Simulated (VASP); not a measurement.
Set up this calculation in VASP 6.6.1, as the native input.

```
Task                   : single point
Functional             : PBE
Dispersion             : D3(BJ)
Potentials or basis    : VASP PAW PBE potentials, release 64 (Cu, Si)
Cutoff                 : 520 eV
k mesh                 : 6 × 6 × 1
Occupations            : gaussian, width 0.1 eV
Spin                   : no spin polarisation
Dipole correction      : yes
Further INCAR settings : ALGO = Normal; EDIFF = 1e-06; NBANDS = 80; NELMDL = -8
```

The structure of Cu12Si lies in POSCAR:

```
Cu12Si
1.0
    5.0378287988      0.0000000000      0.0000000000
   -2.5189143994      4.3628877197      0.0000000000
    0.0000000000      0.0000000000     21.2210741096
Cu Si
12 1
Direct
    0.3333333333      0.1666666667      0.1884918727
    0.3333333333      0.6666666667      0.1884918727
    0.8333333333      0.1666666667      0.1884918727
    0.8333333333      0.6666666667      0.1884918727
    0.1666666667      0.3333333333      0.2855897429
    0.1666666667      0.8333333333      0.2855897429
    0.6666666667      0.3333333333      0.2855897429
    0.6666666667      0.8333333333      0.2855897429
    0.0000000000      0.0000000000      0.3826891168
    0.0000000000      0.5000000000      0.3826891168
    0.5000000000      0.0000000000      0.3826891168
    0.5000000000      0.5000000000      0.3826891168
    0.0000000000      0.2500000000      0.5287703182
```

The input as run:

INCAR

```
SYSTEM = Cu12Si
PREC = Accurate ; ENCUT = 520
EDIFF = 1E-6 ; ISMEAR = 0
SIGMA = 0.1 ; LREAL = .False.
LASPH = .True. ; NELM = 120
ALGO = Normal ; ISIF = 2
LWAVE = .False. ; LCHARG = .True.
LDIPOL = .True. ; IDIPOL = 3
DIPOL = 0.5 0.5 0.304 ; GGA = PE
IVDW = 12 ; LELF = .True.
LVHAR = .True. ; LVACPOTAV = .True.
NBANDS = 80 ; GGA_COMPAT = .False.
NELMDL = -8
```

KPOINTS

```
regular mesh
0
Gamma
  6 6 1
  0 0 0
```

Potentials or basis: VASP PAW PBE potentials, release 64 (Cu, Si).

The run is started by

```sh
$ cat potpaw_PBE.64/Cu/POTCAR potpaw_PBE.64/Si/POTCAR > POTCAR
$ mpirun -np 1 vasp_std > vasp.out
```

Results of the run:

- Largest force: 1.933 eV/Å
- Band gap on the k mesh: zero (bands 68 and 69 overlap by 0.14 eV)
- Dispersion energy per atom: -0.398 eV

Wall time 23 min on 1 thread of AMD EPYC 9755 128-Core Processor, with other jobs on the host, peak memory 0.67 GiB.
